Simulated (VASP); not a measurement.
# Ir3Rh (Fm-3m) in VASP: notebook

Ir3Rh is run at these levels: LDA; tasks: single point, relaxation of cell and atoms.

All numbers are computed with VASP 6.6.1; they aren't measurements. Logs are shortened: lines on timing, memory, paths and dates and some standing lists are left out, and cuts for length are marked.

### Step 1. The cell of the first run

Symmetry: Fm-3m, No. 225, cubic system. Conventional cell: a = 6.090 Å, b = 6.090 Å, c = 6.090 Å, α = 90.00°, β = 90.00°, γ = 90.00°. Within 3.5 Å of Rh (site symmetry m-3m) lie 14 Ir at 2.64 to 3.04 Å. Within 3.5 Å of Ir (site symmetry m-3m) lie 8 Ir at 2.64 Å and 6 Rh at 3.04 Å. Ir (site symmetry -43m) has 4 Rh at 2.64 Å and 10 Ir at 2.64 to 3.04 Å within 3.5 Å.

### Step 2. Single point, LDA

The input, INCAR:

```
SYSTEM = Ir3Rh
PREC     = Accurate       ! precision mode
ENCUT    = 500            ! plane-wave cutoff, eV
EDIFF    = 1E-6           ! SCF threshold, eV
ISMEAR   = -1             ! smearing method
SIGMA    = 0.1            ! smearing width, eV
LREAL    = .FALSE.        ! projectors in reciprocal space
LASPH    = .TRUE.         ! aspherical terms in the spheres
NELM     = 120            ! most SCF steps
ALGO     = Normal         ! electronic algorithm
ISIF     = 2              ! what is computed and relaxed
LWAVE    = .FALSE.        ! write WAVECAR
LCHARG   = .TRUE.         ! write CHGCAR
GGA      = CA             ! functional
LELF     = .TRUE.         ! ELF
LVHAR    = .TRUE.       
NBANDS   = 29             ! bands
GGA_COMPAT= .FALSE.
```

The input, KPOINTS:

```
regular mesh
0
G
  5 5 5
  0 0 0
```

The input, POSCAR:

```
Ir3Rh
1.0
    0.0000000000      3.0447500349      3.0447500349
    3.0447500349      0.0000000000      3.0447500349
    3.0447500349      3.0447500349      0.0000000000
Rh Ir
1 3
Direct
    0.0000000000      0.0000000000      0.0000000000
    0.5000000000      0.5000000000      0.5000000000
    0.2500000000      0.2500000000      0.2500000000
    0.7500000000      0.7500000000      0.7500000000
```

Potentials or basis: VASP PAW LDA potentials, release 64 (Rh_pv, Ir).

The run is started by

```bash
> cat potpaw_LDA.64/Rh_pv/POTCAR potpaw_LDA.64/Ir/POTCAR > POTCAR
> mpirun -np 1 vasp_std > vasp.out
```

OUTCAR:

```text
SYSTEM = Ir3Rh
   PREC = Accurate
   ENCUT = 500
   EDIFF = 1E-6
   ISMEAR = -1
   LREAL = .FALSE.
   LASPH = .TRUE.
   NELM = 120
   ISIF = 2
   GGA = CA

 ion  position               nearest neighbor table
   1  0.000  0.000  0.000-   4 2.64   4 2.64   4 2.64   3 2.64   4 2.64   3 2.64   3 2.64   3 2.64
                             2 3.04   2 3.04   2 3.04   2 3.04   2 3.04   2 3.04
   2  0.500  0.500  0.500-   3 2.64   3 2.64   3 2.64   3 2.64   4 2.64   4 2.64   4 2.64   4 2.64
                             1 3.04   1 3.04   1 3.04   1 3.04   1 3.04   1 3.04
   3  0.250  0.250  0.250-   1 2.64   1 2.64   1 2.64   1 2.64   2 2.64   2 2.64   2 2.64   2 2.64
                             4 3.04   4 3.04   4 3.04   4 3.04   4 3.04   4 3.04
   4  0.750  0.750  0.750-   2 2.64   2 2.64   2 2.64   1 2.64   2 2.64   1 2.64   1 2.64   1 2.64
                             3 3.04   3 3.04   3 3.04   3 3.04   3 3.04   3 3.04

  LATTYP: Found a face centered cubic cell.
 ALAT       =     6.0895000698

  Lattice vectors:

 A1 = (   0.0000000000,   3.0447500349,   3.0447500349)
 A2 = (   3.0447500349,   0.0000000000,   3.0447500349)
 A3 = (   3.0447500349,   3.0447500349,   0.0000000000)

Analysis of symmetry for initial positions (statically):
=====================================================================
 Subroutine PRICEL returns:
 Original cell was already a primitive cell.

 Routine SETGRP: Setting up the symmetry group for a
 face centered cubic supercell.

 Subroutine GETGRP returns: Found 48 space group operations
 (whereof 48 operations were pure point group operations)
 out of a pool of 48 trial point group operations.

The static configuration has the point symmetry O_h .

Analysis of symmetry for dynamics (positions and initial velocities):
=====================================================================
 Subroutine PRICEL returns:
 Original cell was already a primitive cell.

 Routine SETGRP: Setting up the symmetry group for a
 face centered cubic supercell.

 Subroutine GETGRP returns: Found 48 space group operations
 (whereof 48 operations were pure point group operations)
 out of a pool of 48 trial point group operations.

The dynamic configuration has the point symmetry O_h .

 Subroutine INISYM returns: Found 48 space group operations
 (whereof 48 operations are pure point group operations),
 and found     1 'primitive' translations

----------------------------------------------------------------------------------------

                                     Primitive cell

  volume of cell :      56.4527

  direct lattice vectors                    reciprocal lattice vectors
     0.000000000  3.044750035  3.044750035    -0.164217093  0.164217093  0.164217093
     3.044750035  0.000000000  3.044750035     0.164217093 -0.164217093  0.164217093
     3.044750035  3.044750035  0.000000000     0.164217093  0.164217093 -0.164217093

  length of vectors
     4.305926793  4.305926793  4.305926793     0.284432349  0.284432349  0.284432349

  position of ions in fractional coordinates (direct lattice)
     0.000000000  0.000000000  0.000000000
     0.500000000  0.500000000  0.500000000
     0.250000000  0.250000000  0.250000000
     0.750000000  0.750000000  0.750000000

  ion indices of the primitive-cell ions
   primitive index   ion index
                 1           1
                 2           2
                 3           3
                 4           4

----------------------------------------------------------------------------------------

 KPOINTS: regular mesh

Automatic generation of k-mesh.
 Grid dimensions read from file:
 generate k-points for:    5    5    5

 Generating k-lattice:

  Cartesian coordinates                     Fractional coordinates (reciprocal lattice)
    -0.032843419  0.032843419  0.032843419     0.200000000  0.000000000  0.000000000
     0.032843419 -0.032843419  0.032843419     0.000000000  0.200000000  0.000000000
     0.032843419  0.032843419 -0.032843419     0.000000000  0.000000000  0.200000000

  Length of vectors
     0.056886470  0.056886470  0.056886470

  Shift w.r.t. Gamma in fractional coordinates (k-lattice)
     0.000000000  0.000000000  0.000000000

 Subroutine IBZKPT returns following result:
 ===========================================

 Found     10 irreducible k-points:

 Following reciprocal coordinates:
            Coordinates               Weight
  0.000000  0.000000  0.000000      1.000000
  0.200000  0.000000  0.000000      8.000000
  0.400000  0.000000  0.000000      8.000000
  0.200000  0.200000  0.000000      6.000000
  0.400000  0.200000  0.000000     24.000000
 -0.400000  0.200000  0.000000     24.000000
 -0.200000  0.200000  0.000000     12.000000
  0.400000  0.400000  0.000000      6.000000
 -0.400000  0.400000  0.000000     12.000000
 -0.400000  0.400000  0.200000     24.000000
   k-points           NKPTS =     10   k-points in BZ     NKDIM =     10   number of bands    NBANDS=     29
   number of dos      NEDOS =    301   number of ions     NIONS =      4
   total plane-waves  NPLWV =  32768
   dimension x,y,z NGX =    32 NGY =   32 NGZ =   32
   dimension x,y,z NGXF=    64 NGYF=   64 NGZF=   64
   ions per type =               1   3
   NGX,Y,Z   is equivalent  to a cutoff of  12.35, 12.35, 12.35 a.u.
   NGXF,Y,Z  is equivalent  to a cutoff of  24.71, 24.71, 24.71 a.u.
 SYSTEM =  Ir3Rh
   PREC   = accura    normal or accurate (medium, high low for compatibility)
   ISTART =      0    job   : 0-new  1-cont  2-samecut
   ICHARG =      2    charge: 1-file 2-atom 10-const
   ISPIN  =      1    spin polarized calculation?
   LNONCOLLINEAR =      F non collinear calculations
   LSORBIT =      F    spin-orbit coupling
   LASPH  =      T    aspherical Exc in radial PAW
   ENCUT  =  500.0 eV  36.75 Ry    6.06 a.u.   7.85  7.85  7.85*2*pi/ulx,y,z
   NELM   =    120;   NELMIN=  2; NELMDL= -5     # of ELM steps
   EDIFF  = 0.1E-05   stopping-criterion for ELM
   LREAL  =      F    real-space projection
   EDIFFG = 0.1E-04   stopping-criterion for IOM
   NSW    =      0    number of steps for IOM
   IBRION =     -1    ionic relax: 0-MD 1-quasi-New 2-CG
   NFREE  =      0    steps in history (QN), initial steepest desc. (CG)
   ISIF   =      2    stress and relaxation
   ISYM   =      2    0-nonsym 1-usesym 2-fastsym
   POTIM  = 0.5000    time-step for ionic-motion
   TEBEG  =    0.0;   TEEND  =   0.0 temperature during run
   PSTRESS=    0.0 pullay stress
   NELECT =      42.0000    total number of electrons
   NUPDOWN=      -1.0000    fix difference up-down
   EMIN   =  10.00;   EMAX   =-10.00  energy-range for DOS
   EFERMI =   0.00;   METHOD = LEGACY
   ISMEAR =    -1;   SIGMA  =   0.10  broadening in eV -4-tet -1-fermi 0-gaus
   EFERMI_NEDOS =   21; number of points for ismear=-14 and -15
   IALGO  =     38    algorithm
   IMIX   =      4    mixing-type and parameters
     AMIX     =   0.40;   BMIX     =  1.00
     AMIX_MAG =   1.60;   BMIX_MAG =  1.00
  volume/ion in A,a.u.               =      14.11        95.24
  Fermi-wavevector in a.u.,A,eV,Ry     =   1.483416  2.803250 29.939932  2.200523
  Thomas-Fermi vector in A             =   2.597080
   LORBIT       =      0    0 simple, 1 ext, 2 COOP (PROOUT), +10 PAW based schemes
   GGA     = CA    functional components
   LHFCALC =     F    Hartree Fock is set to
   AEXX    =    0.0000 exact exchange contribution
   IVDW    =     0    specifies the selected vdW correction
   LEPSILON=     F    determine dielectric tensor
   LRPA    =     F    only Hartree local field effects (RPA)
 non-spin polarized calculation
  energy-cutoff  :      500.00
  volume of cell :       56.45
 maximum number of plane-waves:      1459
   NGX = 15   NGY = 15   NGZ = 15

 number of electron      42.0000009 magnetization

 Free energy of the ion-electron system (eV)
  ---------------------------------------------------
  ext. energy  EPLUGINS =         0.00000000
  ---------------------------------------------------
  free energy    TOTEN  =       -37.47205740 eV

  energy without entropy =      -37.20581287  energy(sigma->0) =      -37.33893513

 E-fermi :  10.3174     XC(G=0): -14.1548

 val. band max:       10.2998060753   @ k =   0.2000   0.2000   0.0000
 cond. band min:      10.3209149336   @ k =   0.2000   0.0000   0.0000
 fundamental gap:      0.0211088583
 Fermi energy:        10.3173574897

 k-point     1 :       0.0000    0.0000    0.0000
  band No.  band energies     occupation
      1     -35.9064      2.00000
      2     -35.9064      2.00000
      3     -35.9064      2.00000
      4       0.2014      2.00000
      5       3.3728      2.00000
      6       3.3728      2.00000
[... 21 lines left out ...]
     28      18.7126      0.00000
     29      18.7126      0.00000

 k-point     2 :       0.2000    0.0000    0.0000
  band No.  band energies     occupation
      1     -35.9070      2.00000
      2     -35.9062      2.00000
      3     -35.9062      2.00000
      4       0.8630      2.00000
      5       3.7938      2.00000
      6       3.7938      2.00000
[... 21 lines left out ...]
     28      19.0323      0.00000
     29      19.0323      0.00000

 k-point     3 :       0.4000    0.0000    0.0000
  band No.  band energies     occupation
      1     -35.9081      2.00000
      2     -35.9058      2.00000
      3     -35.9058      2.00000
      4       2.5206      2.00000
      5       4.6410      2.00000
      6       4.7666      2.00000
[... 21 lines left out ...]
     28      19.1142      0.00000
     29      19.1142      0.00000

 k-point     4 :       0.2000    0.2000    0.0000
  band No.  band energies     occupation
      1     -35.9078      2.00000
      2     -35.9057      2.00000
      3     -35.9057      2.00000
      4       1.0843      2.00000
      5       3.8313      2.00000
      6       3.9929      2.00000
[... 149 lines left out ...]
     28      18.0306      0.00000
     29      19.4494      0.00000

 k-point     9 :      -0.4000    0.4000    0.0000
  band No.  band energies     occupation
      1     -35.9088      2.00000
      2     -35.9054      2.00000
      3     -35.9048      2.00000
      4       3.0681      2.00000
      5       3.3942      2.00000
      6       4.0811      2.00000
[... 21 lines left out ...]
     28      18.6681      0.00000
     29      21.0031      0.00000

 k-point    10 :      -0.4000    0.4000    0.2000
  band No.  band energies     occupation
      1     -35.9079      2.00000
      2     -35.9063      2.00000
      3     -35.9050      2.00000
      4       3.2341      2.00000
      5       3.5715      2.00000
      6       3.8174      2.00000
[... 21 lines left out ...]
     28      20.3274      0.00000
     29      21.0818      0.00000

------------------------ aborting loop because EDIFF is reached ----------------------------------------

  FORCE on cell =-STRESS in cart. coord.  units (eV):
  Direction    XX          YY          ZZ          XY          YZ          ZX
  --------------------------------------------------------------------------------------
  -------------------------------------------------------------------------------------
  Total        0.8061260      0.8061260      0.8061260     -0.0000000      0.0000000     -0.0000000
  in kB       22.8785553     22.8785553     22.8785553     -0.0000000      0.0000000     -0.0000000
  external PRESSURE =      22.8785553 kB  Pullay stress =       0.0000000 kB

 VOLUME and BASIS-vectors are now :
 -----------------------------------------------------------------------------
  energy-cutoff  :      500.00
  volume of cell :       56.45
      direct lattice vectors                 reciprocal lattice vectors
     0.000000000  3.044750035  3.044750035    -0.164217093  0.164217093  0.164217093
     3.044750035  0.000000000  3.044750035     0.164217093 -0.164217093  0.164217093
     3.044750035  3.044750035  0.000000000     0.164217093  0.164217093 -0.164217093

 POSITION                                       TOTAL-FORCE (eV/Angst)
 -----------------------------------------------------------------------------------
      0.00000      0.00000      0.00000        -0.000000     -0.000000     -0.000000
      3.04475      3.04475      3.04475        -0.000000     -0.000000     -0.000000
      1.52238      1.52238      1.52238         0.000000      0.000000      0.000000
      4.56713      4.56713      4.56713        -0.000000      0.000000     -0.000000
 -----------------------------------------------------------------------------------
    total drift:                                0.000000     -0.000000      0.000000

  FREE ENERGIE OF THE ION-ELECTRON SYSTEM (eV)
  ---------------------------------------------------
  free  energy   TOTEN  =       -37.4720573953 eV

  energy  without entropy=      -37.2058128710  energy(sigma->0) =      -37.33893513
```

Wall time 20 s (1 thread of Intel Xeon 8481C, shared host); peak memory 0.16 GiB.

Results:

| Item | Value |
| --- | --- |
| Free energy | -37.4721 eV |
| Pressure | 2.3 GPa |
| Band gap on the k mesh | zero (bands 21 and 22 overlap by 0.41 eV) |

Caveat: spin-orbit coupling is left out, which moves the levels of the heavy elements.

### Step 3. Relaxation of cell and atoms, LDA

The input, INCAR:

```
SYSTEM = Ir3Rh
PREC = Accurate
ENCUT = 500
EDIFF = 1E-7
ISMEAR = -1
SIGMA = 0.1
LREAL = .FALSE.
LASPH = .TRUE.
NELM = 120
ALGO = Normal
ISIF = 3
LWAVE = .FALSE.
LCHARG = .FALSE.
GGA = CA
IBRION = 2
NSW = 60
EDIFFG = -0.02
GGA_COMPAT = .FALSE.
NELMIN = 4
```

The input, KPOINTS:

```
Automatic mesh
0
G
  5 5 5
  0 0 0
```

POSCAR is that of step 2.

Potentials or basis: VASP PAW LDA potentials, release 64 (Rh_pv, Ir).

The run is started by

```bash
> cat potpaw_LDA.64/Rh_pv/POTCAR potpaw_LDA.64/Ir/POTCAR > POTCAR
> mpirun -np 1 vasp_std > vasp.out
```

Wall time 35 s (1 thread of Intel Xeon 8481C, shared host); peak memory 0.17 GiB.

Results (log left out):

| Item | Value |
| --- | --- |
| Free energy | -37.4747 eV |
| Relaxed volume | 14.21 Å³/atom |
| Relaxed cell | a = 4.315 Å, b = 4.315 Å, c = 4.315 Å, α = 60.00°, β = 60.00°, γ = 60.00° |
| Space group after relaxing (to 0.1 Å) | Fm-3m (No. 225) |
| Energy gained by relaxing | 0.7 meV/atom |
| Ionic steps | 3 |
| Pressure after relaxing | 0.0 GPa |
| Band gap on the k mesh | zero (bands 21 and 22 overlap by 0.41 eV) |

The path:
```
step  energy change (eV)  largest force (eV/Å)  pressure (GPa)  volume (Å³)
   1              0.0000                0.0000            2.29        56.45
   2              0.0276                0.0000           -7.32        58.12
   3             -0.0027                0.0000           -0.03        56.83
```

Final structure:
```
Rh Ir
1.0
     0.00000    3.05150    3.05150
     3.05150    0.00000    3.05150
     3.05150    3.05150    0.00000
Rh Ir
1 3
Direct
  0.00000 0.00000 0.00000
  0.50000 0.50000 0.50000
  0.25000 0.25000 0.25000
  0.75000 0.75000 0.75000
```

Levels at points of the mesh, in eV from the Fermi level:
| k point | band 18 | band 19 | band 20 | band 21 | band 22 | band 23 | band 24 | band 25 |
| --- | --- | --- | --- | --- | --- | --- | --- | --- |
| (0.00, 0.00, 0.00) | -0.02 | -0.02 | 0.16 | 0.16 | 1.45 | 1.45 | 1.45 | 5.91 |

Caveat: spin-orbit coupling is left out, which moves the levels of the heavy elements.

The gap in the log of VASP goes by the Fermi energy; the results here count the filled bands.